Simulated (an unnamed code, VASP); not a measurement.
One calculation of Lu2Ir2O7, two programs

```
Lu Ir O
1.0
     0.00000    5.07349    5.07349
     5.07349    0.00000    5.07349
     5.07349    5.07349    0.00000
Lu Ir O
4 4 14
Direct
  0.12500 0.62500 0.62500
  0.62500 0.12500 0.62500
  0.62500 0.62500 0.12500
  0.62500 0.62500 0.62500
  0.62500 0.12500 0.12500
  0.12500 0.62500 0.12500
  0.12500 0.12500 0.62500
  0.12500 0.12500 0.12500
  0.21410 0.21410 0.78590
  0.78590 0.78590 0.21410
  0.21410 0.78590 0.21410
  0.78590 0.21410 0.78590
  0.78590 0.21410 0.21410
  0.21410 0.78590 0.78590
  0.03590 0.03590 0.46410
  0.46410 0.46410 0.03590
  0.03590 0.46410 0.03590
  0.46410 0.03590 0.46410
  0.46410 0.03590 0.03590
  0.03590 0.46410 0.46410
  0.75000 0.75000 0.75000
  0.50000 0.50000 0.50000
```

Alike in both runs: task single point; functional PBE; k mesh 4 × 4 × 4; occupations gaussian, width 0.05 eV; no spin polarisation.

|  | VASP | unnamed code |
| --- | --- | --- |
| version | VASP 6.6.1 | unnamed code |
| potentials or method | VASP PAW PBE potentials, release 64 (Lu, Ir, O) | scalar-relativistic, plane waves, PAW |
| plane-wave cutoff (eV) | 520 | 420 |
| valence electrons in the cell | 220 | 252 |

```tsv
	VASP	unnamed code	unnamed code less VASP
gap on the k mesh at the Fermi level (eV)	none	none	-
pressure (GPa)	1.6	-0.1	-1.70
rms of the force components (eV/Å)	0.023	0.009	-0.0141
```

Atom by atom the forces differ by 0.032 eV/Å (rms over components). A gap of «none» marks a metal or a gap that the smearing closes. VASP's potentials hold 220 valence electrons a cell and the unnamed code's 252, so a difference there can come from the potentials and not from the codes.

Spin-orbit coupling is off throughout.

Cost of the runs:

- unnamed code: 15 s of wall time on 8 threads of an AMD EPYC (Zen 3), started by `dft run input.yaml --threads 8 --pin off --max-ram 22528MiB --backend cpu --events-out ev --progress --plain --runs-dir out`.

Each time is that of a single run on a shared host, so it is rough. A time includes anything else that the run computed. The unnamed code was a development build.
